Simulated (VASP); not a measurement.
A run of VASP 6.6.1 is set up as follows.

Contents of INCAR:

```
SYSTEM = KBr
PREC = Accurate
ENCUT = 520
EDIFF = 1E-6
ISMEAR = 0
SIGMA = 0.01
LREAL = .False.
LASPH = .True.
NELM = 60
ALGO = Normal
ISIF = 2
LWAVE = .False.
LCHARG = .False.
GGA = PS
NBANDS = 15
```

The input KPOINTS:

```
regular mesh
0
Gamma
  6 6 6
  0 0 0
```

File POSCAR:

```
KBr
1.0
    0.0000000000      3.0956955306      3.0956955306
    3.0956955306      0.0000000000      3.0956955306
    3.0956955306      3.0956955306      0.0000000000
K Br
1 1
Direct
    0.0000000000      0.0000000000      0.0000000000
    0.5000000000      0.5000000000      0.5000000000
```

Potentials or basis: VASP PAW PBE potentials, release 64 (K_sv, Br).

Launch:

```sh
$ cat potpaw_PBE.64/K_sv/POTCAR potpaw_PBE.64/Br/POTCAR > POTCAR
$ mpirun -np 1 vasp_std > vasp.out
```

Q: Predict the pressure.

A: 4.1 GPa.

Q: Estimate the band gap on the k mesh.

A: 4.81 eV.

Caveat: the cell stands under pressure; the PAW data sets were made with another functional, which shifts forces and pressure a little.

The PBEsol single point behind this (2 atoms in its input) needed 17 s (wall time) on one MPI rank of Intel Xeon Platinum 8488C (Sapphire Rapids). The host was shared, so the time is rough.
